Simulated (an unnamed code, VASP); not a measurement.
# One calculation of NaCaI3, two programs

```
Na Ca I
1.0
     6.01947    0.00000    0.00000
     0.00000    6.01947    0.00000
     0.00000    0.00000    6.01947
Na Ca I
1 1 3
Cartesian
  0.0000 0.0000 0.0000
  3.0097 3.0097 3.0097
  3.0097 3.0097 0.0000
  3.0097 0.0000 3.0097
  0.0000 3.0097 3.0097
```

Alike in both runs: task single point; functional PBE; k mesh 4 × 4 × 4; no spin polarisation.

|  | VASP | unnamed code |
| --- | --- | --- |
| version | VASP 6.6.1 | unnamed code |
| potentials or method | VASP PAW PBE potentials, release 64 (Na_pv, Ca_sv, I) | plane waves, PAW |
| plane-wave cutoff (eV) | 520 | 420 |
| occupations | gaussian, width 0.01 eV | fixed |
| valence electrons in the cell | 38 | 70 |

|  | VASP | unnamed code | unnamed code less VASP |
| --- | --- | --- | --- |
| gap on the k mesh at the Fermi level (eV) | 2.38 | 2.38 | +0.002 |
| pressure (GPa) | 1.2 | 1.1 | -0.04 |

VASP's potentials hold 38 valence electrons a cell and the unnamed code's 70, so a difference there can come from the potentials and not from the codes.

Spin-orbit coupling is off throughout.

Cost of the runs:

- unnamed code: 2.4 s of wall time on 2 threads of an Arm Neoverse V2, started by `dft run input.yaml --threads 2 --pin off --max-ram 3686MiB --backend cpu --events-out ev --progress --plain --runs-dir out`.

Each time is that of a single run on a shared host, so it is rough. A run may also have computed things that aren't shown. The unnamed code was a development build. These times show the scale of the cost.
